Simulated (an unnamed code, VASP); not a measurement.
# Mg6NO6: VASP beside the unnamed code

```
O Mg N
1.0
     5.95158    0.00000    0.00000
    -2.97579    5.15422    0.00000
     0.00000    0.00000   24.54509
O Mg N
12 12 2
Cartesian
  0.0000 1.7181 4.0000
  -1.4879 4.2952 4.0000
  2.9758 1.7181 4.0000
  1.4879 4.2952 4.0000
  0.0000 0.0000 6.4297
  -1.4879 2.5771 6.4297
  2.9758 0.0000 6.4297
  1.4879 2.5771 6.4297
  1.4879 0.8590 8.9096
  0.0000 3.4361 8.9096
  4.4637 0.8590 8.9096
  2.9758 3.4361 8.9096
  1.4879 0.8590 5.2149
  0.0000 3.4361 5.2149
  4.4637 0.8590 5.2149
  2.9758 3.4361 5.2149
  0.0000 1.7181 7.5499
  -1.4879 4.2952 7.5499
  2.9758 1.7181 7.5499
  1.4879 4.2952 7.5499
  0.0000 0.0000 10.0451
  -1.4879 2.5771 10.0451
  2.9758 0.0000 10.0451
  1.4879 2.5771 10.0451
  0.0000 0.0000 13.4451
  0.0000 0.0000 14.5451
```

Alike in both runs: task single point; functional PBE; dispersion D3(BJ); k mesh 6 × 6 × 1; occupations gaussian, width 0.05 eV; no spin polarisation.

```csv
,VASP,unnamed code
version,VASP 6.6.1,unnamed code
potentials or method,"VASP PAW PBE potentials, release 64 (O, Mg, N)","scalar-relativistic, plane waves, PAW"
plane-wave cutoff (eV),520,420
valence electrons in the cell,106,202
```

The unnamed code gave:

```
gap on the k mesh at the Fermi level (eV) : none
rms of the force components (eV/Å)        : 0.762
```

Estimate VASP's values.

gap on the k mesh at the Fermi level (eV): none; rms of the force components (eV/Å): 0.831.

A gap of «none» marks a metal or a gap that the smearing closes. VASP's potentials hold 106 valence electrons a cell and the unnamed code's 202, so a difference there can come from the potentials and not from the codes. The unnamed code's warnings: vacuum below fermi.

Noted on VASP's run: the standard files for N, O and F lose accuracy on very short bonds.

Cost of the runs:

|  | VASP | unnamed code |
| --- | --- | --- |
| wall time | not given | 217 s |
| run on | 1 core | 2 threads |
| processor | AMD EPYC 9R14 (Zen 4) | Arm Neoverse N1 |
| launch command | `mpirun -np 1 vasp_std > vasp.out` | `dft run input.yaml --threads 2 --pin off --max-ram 6144MiB --backend cpu --events-out ev --progress --plain --runs-dir out` |

Each run was timed once on a shared host, so it is rough. A run may also have computed things that aren't shown. The unnamed code was a development build. These times show the scale of the cost.
